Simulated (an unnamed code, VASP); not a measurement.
**One calculation of SiN, two programs**

```
Si N
1.0
     5.82019    0.00000    0.00000
     0.00000    3.98239    0.00000
     0.00000    0.00000    4.00423
Si N
4 4
Direct
  0.25000 0.33864 0.25000
  0.25000 0.66136 0.75000
  0.75000 0.66136 0.75000
  0.75000 0.33864 0.25000
  0.00000 0.09534 0.15815
  0.50000 0.90466 0.65815
  0.50000 0.09534 0.34185
  0.00000 0.90466 0.84185
```

Alike in both runs: functional PBE; k mesh 4 × 4 × 6; occupations gaussian, width 0.1 eV; no spin polarisation.

The unnamed code relaxed the structure, and its values are those at the end. VASP's run is a single point on that final structure, the one shown.

|  | VASP | unnamed code |
| --- | --- | --- |
| version | VASP 6.6.1 | unnamed code |
| potentials or method | VASP PAW PBE potentials, release 64 (Si, N) | scalar-relativistic, plane waves, PAW |
| plane-wave cutoff (eV) | 520 | 420 |
| valence electrons in the cell | 36 | 36 |

|  | VASP | unnamed code | unnamed code less VASP |
| --- | --- | --- | --- |
| gap on the k mesh at the Fermi level (eV) | 0.84 | 0.85 | +0.007 |
| least direct gap on the mesh (eV) | 1.41 | 1.41 | +0.004 |
| pressure (GPa) | -0.1 | 0.1 | +0.18 |
| rms of the force components (eV/Å) | 0.016 | 0.009 | -0.0075 |

How long it took:

- unnamed code: 42 s of wall time on 1 thread of an AMD EPYC 9R14 (Zen 4), started by `dft run input.yaml --threads 1 --pin off --max-ram 2560MiB --backend cpu --events-out ev --progress --plain --runs-dir out`.

Each time is that of a single run on a host shared with other jobs, which can slow it. The unnamed code's time covers its whole relaxation, of 19 steps. The unnamed code was a development build.
